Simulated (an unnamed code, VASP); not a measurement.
Ag in VASP and in the unnamed code

```
Ag
1.0
     0.00000    1.98181    2.04310
     1.98181    0.00000    2.04310
     1.98181    1.98181    0.00000
Ag
1
Direct
  0.00000 0.00000 0.00000
```

Change from the starting cell: strain -0.030 along x and y, +0.000 along z, atoms carried along.

Alike in both runs: task single point; functional r2SCAN; k mesh 20 × 20 × 20; occupations gaussian, width 0.15 eV; no spin polarisation.

|  | VASP | unnamed code |
| --- | --- | --- |
| version | VASP 6.6.1 | unnamed code |
| potentials or method | VASP PAW PBE potentials, release 64 (Ag) | scalar-relativistic, plane waves, PAW |
| plane-wave cutoff (eV) | 520 | 500 |
| valence electrons in the cell | 11 | 19 |

VASP gave:

| Item | Value |
| --- | --- |
| gap on the k mesh at the Fermi level (eV) | none |
| pressure (GPa) | 9.8 |
| traceless stress, the component that is largest in VASP (GPa) | -1.11 |

Problem. Which values does the unnamed code return?

Solution. gap on the k mesh at the Fermi level (eV): none; pressure (GPa): 9.5; traceless stress, the component that is largest in VASP (GPa): -1.09.

VASP's potentials were made for PBE, not for r2SCAN. A gap of «none» marks a metal or a gap that the smearing closes. VASP's potentials hold 11 valence electrons a cell and the unnamed code's 19, so a difference there can come from the potentials and not from the codes.

Time and hardware:

|  | VASP | unnamed code |
| --- | --- | --- |
| wall time | not given | 14 s |
| run on | 1 core | 1 thread |
| processor | Intel Xeon Platinum 8259CL (Skylake/Cascade Lake) | Intel Xeon Platinum 8488C (Sapphire Rapids) |
| launch command | `mpirun -np 1 vasp_std > vasp.out` | `dft run input.yaml --threads 1 --pin off --max-ram 2560MiB --backend cpu --events-out ev --progress --plain --runs-dir out` |

Each run was timed once on a host shared with other jobs, which can slow it. A run may also have computed things that aren't shown. The unnamed code was a development build.
